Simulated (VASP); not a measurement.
A run of VASP 6.6.1:

INCAR

```
SYSTEM = Zn2CdSe3
  PREC = Accurate
  ENCUT = 600
  EDIFF = 1E-7
  ISMEAR = 0
  SIGMA = 0.1
  LREAL = .FALSE.
  LASPH = .TRUE.
  NELM = 80
  ALGO = Normal
  ISIF = 3
  LWAVE = .FALSE.
  LCHARG = .FALSE.
  GGA = PE
  IBRION = 2
  NSW = 80
  EDIFFG = -0.025
  KPAR = 4
```

The input KPOINTS:

```
Automatic mesh
0
G
  6 6 1
  0 0 0
```

The input POSCAR:

```
Zn2CdSe3
1.0
    4.2459077252     -0.0880854074      0.0451458328
   -2.1992380631      3.6614343746     -0.0947893073
    0.2240234895     -0.4137909969     20.4417637087
Zn Cd Se
4 2 6
Direct
    0.0176216403     -0.0167795685      0.1535252932
   -0.0435039788     -0.0331916390      0.8379918766
    0.6466150518      0.3744290537      0.6761714417
    0.6417235129      0.3723315582      1.0056325793
   -0.0609068015      0.0302435117      0.5088520391
    0.6776741556      0.3722086553      0.3246098881
   -0.0481495614     -0.0549612946      0.2679967977
    0.0220665057     -0.0263141255      0.6375252551
   -0.0182278185     -0.0343132292      0.9587499885
    0.7123165592      0.3115570696      0.1249805876
    0.7552577186      0.3359568427      0.4578044564
    0.6975130161      0.3688331655      0.7978817967
```

Potentials or basis: VASP PAW PBE potentials, release 64 (Zn, Cd, Se).

The run is started by

```console
$ cat potpaw_PBE.64/Zn/POTCAR potpaw_PBE.64/Cd/POTCAR potpaw_PBE.64/Se/POTCAR > POTCAR
$ mpirun -np 4 vasp_std > vasp.out
```

Hardware: 4 MPI ranks on Oxide Virtual Turin-like Processor, with other jobs on the host.

Q: How long does it take, and how much memory?

A: It took 78 min on 4 MPI ranks on Oxide Virtual Turin-like Processor, on a shared host, peak memory 0.82 GiB a rank. Counts: scf iterations 267, k points 20, ion steps 27.
